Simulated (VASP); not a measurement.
**BeZn2Se3: single point with PBE**

BeZn2Se3:

```
Be Zn Se
1.0
    -1.95782    5.87158    2.77389
     1.95782   -5.87158    2.77389
     1.95782    5.87158   -2.77389
Be Zn Se
1 2 3
Direct
  0.00246 0.00246 0.00000
  0.33681 0.00032 0.33649
  0.66383 0.00032 0.66351
  0.78208 0.28208 0.50000
  0.07612 0.23241 0.84370
  0.38871 0.23241 0.15630
```

| Property | Result |
| --- | --- |
| Program | VASP 6.6.1 |
| Task | single point |
| Functional | PBE |
| Potentials or basis | VASP PAW PBE potentials, release 64 (Be, Zn, Se) |
| Cutoff | 520 eV |
| k mesh | 4 × 4 × 4 |
| Occupations | gaussian, width 0.15 eV |
| Spin | no spin polarisation |

```json
{
  "Pressure": "0.4 GPa",
  "Largest force": "0.040 eV/Å",
  "Band gap on the k mesh": "1.88 eV"
}
```

Forces in eV/Å, atoms in the order of the input:
```
Be   0.000  0.000 -0.040
Zn   0.000  0.014  0.021
Zn   0.000 -0.014  0.021
Se   0.000  0.000  0.040
Se   0.000 -0.019 -0.021
Se   0.000  0.019 -0.021
```

Stress tensor (GPa, compression positive):
```
0.50 0.00 0.00
0.00 0.27 0.00
0.00 0.00 0.42
```

Levels at points of the mesh, in eV from the valence-band top:
| k point | band 19 | band 20 | band 21 | band 22 | band 23 | band 24 | band 25 | band 26 |
| --- | --- | --- | --- | --- | --- | --- | --- | --- |
| (0.00, 0.00, 0.00) | -1.29 | -0.13 | -0.10 | 0.00 | 1.88 | 3.58 | 4.29 | 5.41 |
| (0.50, 0.00, 0.00) | -1.43 | -0.99 | -0.84 | -0.71 | 2.74 | 3.90 | 4.08 | 5.13 |
| (0.00, 0.50, 0.00) | -2.10 | -1.97 | -0.91 | -0.90 | 2.72 | 4.90 | 5.07 | 5.62 |
| (0.50, 0.50, 0.00) | -2.38 | -2.29 | -1.58 | -1.55 | 2.84 | 3.26 | 4.92 | 4.94 |
| (0.50, 0.50, 0.50) | -1.58 | -1.43 | -0.57 | -0.23 | 2.67 | 3.45 | 3.99 | 4.33 |

Run time: 96 s on 1 thread of Intel(R) Xeon(R) Platinum 8124M CPU @ 3.00GHz (Skylake/Cascade Lake), on a shared host, peak memory 0.37 GiB.

Caveat: the k points lie up to 0.42 Å⁻¹ apart.
